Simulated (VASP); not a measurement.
A run of VASP 6.6.1:

Contents of INCAR:

```
  PREC = Accurate
  ENCUT = 500
  EDIFF = 1E-6
  ISMEAR = -5
  SIGMA = 0.1
  LREAL = False
  LASPH = True
  NELM = 120
  ALGO = Normal
  ISIF = 2
  LWAVE = False
  LCHARG = False
  GGA = CA
  NBANDS = 12
  GGA_COMPAT = False
```

KPOINTS

```
Automatic mesh
0
Gamma
  18 18 18
```

The input POSCAR:

```
Nb
1.0
   -1.6238317588      1.6238317588      1.6238317588
    1.6238317588     -1.6238317588      1.6238317588
    1.6238317588      1.6238317588     -1.6238317588
Nb
1
Direct
    0.0000000000      0.0000000000      0.0000000000
```

Potentials or basis: VASP PAW LDA potentials, release 64 (Nb_sv).

Run with:

```sh
$ cat potpaw_LDA.64/Nb_sv/POTCAR > POTCAR
$ mpirun -np 1 vasp_std > vasp.out
```

Hardware: 1 thread of Intel(R) Xeon(R) Processor (Emerald Rapids) (shared host).

Task: How long does it take, and how much memory?

Result: Run time: 70 s on 1 thread of Intel(R) Xeon(R) Processor (Emerald Rapids), with other jobs on the host, peak memory 0.17 GiB. Counts: scf iterations 12, k points 195.
